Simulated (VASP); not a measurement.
# Sn (Fd-3m) in VASP: settings compared

Sn is run at these levels: PBE, revPBE, LDA; tasks: elastic constants, single point.

Everything below comes from runs of VASP 6.6.1. Logs are shortened: lines on timing, memory, paths and dates and some standing lists are left out, and cuts for length are marked.

## (1) The cell of the first run

It takes space group Fd-3m (No. 227, cubic). Conventional cell: a = 6.467 Å, b = 6.467 Å, c = 6.467 Å, α = 90.00°, β = 90.00°, γ = 90.00°. Within 3.7 Å of Sn (site symmetry -43m) lie 4 Sn at 2.80 Å.

This isn't the form of Sn at room conditions, which is tetragonal (white tin).

## (2) Elastic constants, PBE

INCAR reads:

```
ALGO = Fast
EDIFF = 1E-8
ENCUT = 600
GGA = PE
IBRION = 6
ISIF = 3
ISMEAR = -1
LASPH = T
LCHARG = F
LREAL = F
LWAVE = F
NELM = 60
NFREE = 2
NSW = 1
POTIM = 0.015
PREC = Accurate
SIGMA = 0.05
```

KPOINTS reads:

```
k-points
0
Gamma
  5 5 5
```

POSCAR reads:

```
Sn
1.0
    0.0000000000      3.2333428000      3.2333428000
    3.2333428000      0.0000000000      3.2333428000
    3.2333428000      3.2333428000      0.0000000000
Sn
2
Direct
    0.7500000000      0.7500000000      0.7500000000
    0.5000000000      0.5000000000      0.5000000000
```

Potentials or basis: VASP PAW PBE potentials, release 64 (Sn_d).

On the command line:

```sh
> cat potpaw_PBE.64/Sn_d/POTCAR > POTCAR
> mpirun -np 1 vasp_std > vasp.out
```

OUTCAR:

```text
EDIFF = 1E-8
   ENCUT = 600
   GGA = PE
   IBRION = 6
   ISIF = 3
   ISMEAR = -1
   LASPH = T
   LREAL = F
   NELM = 60
   NFREE = 2
   NSW = 1
   POTIM = 0.015
   PREC = Accurate

 ion  position               nearest neighbor table
   1  0.750  0.750  0.750-   2 2.80   2 2.80   2 2.80   2 2.80
   2  0.500  0.500  0.500-   1 2.80   1 2.80   1 2.80   1 2.80

  LATTYP: Found a face centered cubic cell.
 ALAT       =     6.4666856000

  Lattice vectors:

 A1 = (   0.0000000000,   3.2333428000,   3.2333428000)
 A2 = (   3.2333428000,   0.0000000000,   3.2333428000)
 A3 = (   3.2333428000,   3.2333428000,   0.0000000000)

Analysis of symmetry for initial positions (statically):
=====================================================================
 Subroutine PRICEL returns:
 Original cell was already a primitive cell.

 Routine SETGRP: Setting up the symmetry group for a
 face centered cubic supercell.

 Subroutine GETGRP returns: Found 48 space group operations
 (whereof 24 operations were pure point group operations)
 out of a pool of 48 trial point group operations.

The static configuration has the point symmetry T_d .
 The point group associated with its full space group is O_h .

Analysis of symmetry for dynamics (positions and initial velocities):
=====================================================================
 Subroutine PRICEL returns:
 Original cell was already a primitive cell.

 Routine SETGRP: Setting up the symmetry group for a
 face centered cubic supercell.

 Subroutine GETGRP returns: Found 48 space group operations
 (whereof 24 operations were pure point group operations)
 out of a pool of 48 trial point group operations.

The dynamic configuration has the point symmetry T_d .
 The point group associated with its full space group is O_h .

 Subroutine INISYM returns: Found 48 space group operations
 (whereof 24 operations are pure point group operations),
 and found     1 'primitive' translations

----------------------------------------------------------------------------------------

                                     Primitive cell

  volume of cell :      67.6060

  direct lattice vectors                    reciprocal lattice vectors
     0.000000000  3.233342800  3.233342800    -0.154638723  0.154638723  0.154638723
     3.233342800  0.000000000  3.233342800     0.154638723 -0.154638723  0.154638723
     3.233342800  3.233342800  0.000000000     0.154638723  0.154638723 -0.154638723

  length of vectors
     4.572637240  4.572637240  4.572637240     0.267842124  0.267842124  0.267842124

  position of ions in fractional coordinates (direct lattice)
     0.750000000  0.750000000  0.750000000
     0.500000000  0.500000000  0.500000000

  ion indices of the primitive-cell ions
   primitive index   ion index
                 1           1
                 2           2

----------------------------------------------------------------------------------------

 KPOINTS: k-points

Automatic generation of k-mesh.
 Grid dimensions read from file:
 generate k-points for:    5    5    5

 Generating k-lattice:

[... 89 lines left out ...]

 Free energy of the ion-electron system (eV)
  ---------------------------------------------------
  ext. energy  EPLUGINS =         0.00000000
  ---------------------------------------------------
  free energy    TOTEN  =        -7.54947517 eV

  energy without entropy =       -7.54529701  energy(sigma->0) =       -7.54738609

------------------------ aborting loop because EDIFF is reached ----------------------------------------

  FORCE on cell =-STRESS in cart. coord.  units (eV):
  Direction    XX          YY          ZZ          XY          YZ          ZX
  --------------------------------------------------------------------------------------
  -------------------------------------------------------------------------------------
  Total        1.6905389      1.6905389      1.6905389     -0.0000000      0.0000000     -0.0000000
  in kB       40.0636482     40.0636482     40.0636482     -0.0000000      0.0000000     -0.0000000
  external PRESSURE =      40.0636482 kB  Pullay stress =       0.0000000 kB
[... 89 lines left out ...]
  FREE ENERGIE OF THE ION-ELECTRON SYSTEM (eV)
  ---------------------------------------------------
  free  energy   TOTEN  =        -7.5206978302 eV

  energy  without entropy=       -7.5166965335  energy(sigma->0) =       -7.51869718

[... ionic steps 4 to 12 ...]

--------------------------------------- Ionic step       13  -------------------------------------------

 number of electron      28.0000004 magnetization

------------------------ aborting loop because EDIFF is reached ----------------------------------------
[... 67 lines left out ...]
--------------------------------------- Ionic step       15  -------------------------------------------

 number of electron      28.0000004 magnetization

 Free energy of the ion-electron system (eV)
  ---------------------------------------------------
  ext. energy  EPLUGINS =         0.00000000
  ---------------------------------------------------
  free energy    TOTEN  =        -7.54863540 eV

  energy without entropy =       -7.54460257  energy(sigma->0) =       -7.54661898

 E-fermi :   5.7684     XC(G=0):  -8.9101

 val. band max:        5.3067695598   @ k =   0.2000   0.0000   0.0000
 cond. band min:       5.8066793092   @ k =   0.0000   0.0000   0.0000
 fundamental gap:      0.4999097494
 Fermi energy:         5.7683848960

 k-point     1 :       0.0000    0.0000    0.0000
  band No.  band energies     occupation
      1     -15.9350      2.00000
      2     -15.9302      2.00000
      3     -15.9252      2.00000
      4     -15.8695      2.00000
      5     -15.8694      2.00000
      6     -15.5538      2.00000
[... 481 lines left out ...]
      5     -15.7089      2.00000
      6     -15.7014      2.00000
[... 10 lines left out ...]
     17      12.0320      0.00000
     18      12.2474      0.00000

 [... further k-points ...]

------------------------ aborting loop because EDIFF is reached ----------------------------------------

  FORCE on cell =-STRESS in cart. coord.  units (eV):
  Direction    XX          YY          ZZ          XY          YZ          ZX
  --------------------------------------------------------------------------------------
  -------------------------------------------------------------------------------------
  Total        1.6847696      1.6913993      1.6913993      0.0000000      0.1684199      0.0000000
  in kB       39.9269247     40.0840392     40.0840392      0.0000000      3.9913406      0.0000000
  external PRESSURE =      40.0316677 kB  Pullay stress =       0.0000000 kB
[... 17 lines left out ...]
  FREE ENERGIE OF THE ION-ELECTRON SYSTEM (eV)
  ---------------------------------------------------
  free  energy   TOTEN  =        -7.5486354028 eV

  energy  without entropy=       -7.5446025657  energy(sigma->0) =       -7.54661898

 INTERNAL STRAIN TENSORS FROM STRAINED CELLS
 ============================================

 INTERNAL STRAIN TENSOR FOR ION    1 for displacements in x,y,z  (eV/Angst):
          X           Y           Z          XY          YZ          ZX
  --------------------------------------------------------------------------------
  x     0.00000     0.00000    -0.00000    -0.00000   -11.16020     0.00000
  y    -0.00000     0.00000    -0.00000    -0.00000    -0.00000   -11.16099
  z    -0.00000     0.00000    -0.00000   -11.16051     0.00000     0.00000

 INTERNAL STRAIN TENSORS FROM DISPLACED ATOMS
 ============================================

 INTERNAL STRAIN TENSOR FOR ION    1 for displacements in x,y,z  (eV/Angst):
          X           Y           Z          XY          YZ          ZX
  --------------------------------------------------------------------------------
  x     0.00000     0.00000     0.00000    -0.00000   -11.23411     0.00000
  y     0.00000    -0.00000     0.00000     0.00000    -0.00000   -11.23411
  z     0.00000     0.00000     0.00000   -11.23411     0.00000    -0.00000

 INTERNAL STRAIN TENSOR FOR ION    2 for displacements in x,y,z  (eV/Angst):
          X           Y           Z          XY          YZ          ZX
  --------------------------------------------------------------------------------
  x    -0.00000     0.00000     0.00000     0.00000    11.23411     0.00000
  y     0.00000     0.00000     0.00000     0.00000     0.00000    11.23411
  z     0.00000     0.00000     0.00000    11.23411     0.00000     0.00000

 Eigenvectors and eigenvalues of the dynamical matrix
 ----------------------------------------------------

   1 f  =    5.552828 THz    34.889448 2PiTHz  185.222408 cm-1    22.964641 meV
             X         Y         Z           dx          dy          dz
      4.850014  4.850014  4.850014     0.000000   -0.707107    0.000000
      3.233343  3.233343  3.233343     0.000000    0.707107    0.000000
[... 21 lines left out ...]
   6 f  =    0.000000 THz     0.000000 2PiTHz    0.000000 cm-1     0.000000 meV
             X         Y         Z           dx          dy          dz
      4.850014  4.850014  4.850014     0.000000    0.000000    0.707107
      3.233343  3.233343  3.233343     0.000000    0.000000    0.707107

--------------------------------------------------------------------------------------------------------

 ELASTIC MODULI CONTR FROM IONIC RELAXATION (kBar)
 Direction    XX          YY          ZZ          XY          YZ          ZX
 --------------------------------------------------------------------------------
 XX          -0.0000      0.0000      0.0000      0.0000      0.0000      0.0000
 YY           0.0000     -0.0000      0.0000      0.0000     -0.0000     -0.0000
 ZZ           0.0000      0.0000      0.0000      0.0000      0.0000      0.0000
 XY           0.0000      0.0000      0.0000   -399.4092     -0.0000      0.0000
 YZ           0.0000     -0.0000      0.0000     -0.0000   -399.4092     -0.0000
 ZX           0.0000     -0.0000      0.0000      0.0000     -0.0000   -399.4092
 --------------------------------------------------------------------------------

 TOTAL ELASTIC MODULI (kBar)
 Direction    XX          YY          ZZ          XY          YZ          ZX
 --------------------------------------------------------------------------------
 XX         681.3336    408.8421    408.8421      0.0000      0.0000     -0.0000
 YY         408.8421    681.3336    408.8421     -0.0000     -0.0000     -0.0000
 ZZ         408.8421    408.8421    681.3336      0.0000      0.0000      0.0000
 XY           0.0000     -0.0000      0.0000     72.8596     -0.0000      0.0000
 YZ           0.0000     -0.0000      0.0000     -0.0000     72.8596     -0.0000
 ZX          -0.0000     -0.0000      0.0000      0.0000     -0.0000     72.8596
 --------------------------------------------------------------------------------
```

It took 21 min on 1 thread of Intel Xeon 8259CL, shared host; peak memory 0.29 GiB.

Results:

| Quantity | Value |
| --- | --- |
| Elastic constants C11, C12, C44 | 72, 45, 7 GPa |
| Voigt bulk modulus | 54 GPa |
| Highest phonon frequency at Γ | 185 cm⁻¹ |

Phonon frequencies in cm⁻¹ (negative: imaginary):
```csv
q point,frequencies
"(0.000, 0.000, 0.000)",0 0 0 185 185 185
```

Elastic tensor in Voigt notation (GPa, in the Cartesian axes of the cell as first typed):
```
72 45 45  0  0  0
45 72 45  0  0  0
45 45 72  0  0  0
 0  0  0  7  0  0
 0  0  0  0  7  0
 0  0  0  0  0  7
```

Clamped-ion elastic tensor (GPa):
```
72 45 45  0  0  0
45 72 45  0  0  0
45 45 72  0  0  0
 0  0  0 47  0  0
 0  0  0  0 47  0
 0  0  0  0  0 47
```

Pressure term: the cell is under a pressure of 4.0 GPa, the mean of the first three numbers on the first "in kB" line of OUTCAR. By the convention of its IBRION = 6 tables, VASP leaves the pressure out of the nine constants of the upper-left block (C11, C12, …, C33). The slopes of stress against strain, which give the moduli and decide stability, include it. So 4.0 GPa was added to those nine, and the others, such as C44, are unchanged. That makes C11 72 GPa in place of 68, and the Voigt bulk modulus 54 GPa in place of 50. The table in the OUTCAR excerpt is as VASP printed it.

Caveat: the cell is under stress, which shifts elastic constants; spin-orbit coupling is left out, which moves the levels of the heavy elements.

## (3) Single point, revPBE

POSCAR reads:

```
Sn
1.0
    0.0000000000      3.2333428000      3.2333428000
    3.2333428000      0.0000000000      3.2333428000
    3.2333428000      3.2333428000      0.0000000000
Sn
2
Direct
    0.2500000000      0.2500000000      0.2500000000
    1.0000000000      1.0000000000      1.0000000000
```

INCAR.step1 reads:

```
ALGO = Normal
EDIFF = 1E-6
ENCUT = 400
GGA = RE
GGA_COMPAT = F
ISIF = 2
ISMEAR = 1
LASPH = T
LCHARG = T
LORBIT = 11
LREAL = F
LWAVE = F
NBANDS = 21
NEDOS = 2001
NELM = 120
PREC = Accurate
SIGMA = 0.05
```

KPOINTS.step1 reads:

```
k-points
0
Gamma
  7 7 7
```

INCAR.step2 reads:

```
ALGO = Normal
EDIFF = 1E-6
ENCUT = 400
GGA = RE
GGA_COMPAT = F
ICHARG = 11
ISIF = 2
ISMEAR = -5
LASPH = T
LCHARG = F
LORBIT = 10
LREAL = F
LWAVE = F
NEDOS = 1001
NELM = 120
PREC = Accurate
SIGMA = 0.05
```

KPOINTS.step2 reads:

```
k-points
0
Gamma
  11 11 11
```

Potentials or basis: VASP PAW PBE potentials, release 64 (Sn_d).

On the command line:

```sh
> cat potpaw_PBE.64/Sn_d/POTCAR > POTCAR
> cp INCAR.step1 INCAR
> cp KPOINTS.step1 KPOINTS
> mpirun -np 1 vasp_std > vasp.out
> cp INCAR.step2 INCAR
> cp KPOINTS.step2 KPOINTS
> mpirun -np 1 vasp_std > vasp.out
```

It took 33 s on 1 thread of Intel Xeon 6975P-C (Granite Rapids), shared host; peak memory 0.17 GiB.

Results (log left out):

* Valence electrons inside the program's atomic spheres: Sn 12.37

Levels at points of the mesh, in eV from the Fermi level:
```
           k point  band 11  band 12  band 13  band 14  band 15  band 16  band 17  band 18
(0.00, 0.00, 0.00)   -10.74    -0.58     0.00     0.00     0.00     2.09     2.09     2.09
```

Caveat: the PAW data sets were made with another functional, which shifts forces and pressure a little; spin-orbit coupling is left out, which moves the levels of the heavy elements.

(Part 1 of 2 ends here.)
